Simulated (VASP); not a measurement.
Wanted: the native input for a VASP 6.6.1 run.

```
Task                   : relaxation of the atoms
Functional             : r2SCAN
Potentials or basis    : VASP PAW PBE potentials, release 64 (F)
Cutoff                 : 520 eV
k mesh                 : 1 × 1 × 1
Occupations            : gaussian, width 0.01 eV
Spin                   : no spin polarisation
Dipole correction      : no
Further INCAR settings : ALGO = Normal; EDIFF = 1e-06; IBRION = 2; EDIFFG = -0.01; NSW = 80
```

F2, in a box:

```xyz
2
Lattice="12.0000 0.0000 0.0000 0.0000 12.5000 0.0000 0.0000 0.0000 13.0000" Properties=species:S:1:pos:R:3 pbc="T T T"
F     5.4000    5.8750    5.7900
F     5.4000    5.8750    7.2100
```

The input as run:

POSCAR

```
F
1.0
   12.0000000000      0.0000000000      0.0000000000
    0.0000000000     12.5000000000      0.0000000000
    0.0000000000      0.0000000000     13.0000000000
F
2
Direct
    0.4500000000      0.4700000000      0.4453846154
    0.4500000000      0.4700000000      0.5546153846
```

INCAR.step1

```
PREC     = Accurate       # precision mode
ENCUT    = 520            # plane-wave cutoff, eV
ISMEAR   = 0              # smearing method
SIGMA    = 0.01           # smearing width, eV
LREAL    = F              # projectors in reciprocal space
LASPH    = T              # aspherical terms in the spheres
NELM     = 100            # most SCF steps
GGA      = PE             # functional
ALGO     = Normal         # electronic algorithm
EDIFF    = 1E-4           # SCF threshold, eV
LWAVE    = T              # write WAVECAR
LCHARG   = F              # write CHGCAR
```

INCAR.step2

```
PREC     = Accurate       # precision mode
ENCUT    = 520            # plane-wave cutoff, eV
EDIFF    = 1E-6           # SCF threshold, eV
ISMEAR   = 0              # smearing method
SIGMA    = 0.01           # smearing width, eV
LREAL    = F              # projectors in reciprocal space
LASPH    = T              # aspherical terms in the spheres
NELM     = 100            # most SCF steps
ALGO     = Normal         # electronic algorithm
ISIF     = 2              # what is computed and relaxed
LWAVE    = F              # write WAVECAR
LCHARG   = F              # write CHGCAR
METAGGA  = R2SCAN         # meta-GGA
LMIXTAU  = T            
IBRION   = 2              # ionic algorithm
NSW      = 80             # ionic steps
EDIFFG   = -0.01          # ionic threshold
ISTART   = 1
```

KPOINTS

```
Automatic mesh
0
Gamma
  1 1 1
```

Potentials or basis: VASP PAW PBE potentials, release 64 (F).

Command:

```bash
$ cat potpaw_PBE.64/F/POTCAR > POTCAR
$ cp INCAR.step1 INCAR
$ mpirun -np 1 vasp_gam > vasp.out
$ cp INCAR.step2 INCAR
$ mpirun -np 1 vasp_gam > vasp.out
```

It gave:

- Energy gained by relaxing: 0.9 meV/atom
- Ionic steps: 3
- Largest force after relaxing: 0.007 eV/Å
- Gap between the frontier levels: 4.48 eV

Caveat: the PAW data sets were made with another functional, which shifts forces and pressure a little.

Wall time 29 min on 1 thread of AMD EPYC 7R13 Processor (Zen 3) (shared host), peak memory 1.9 GiB.
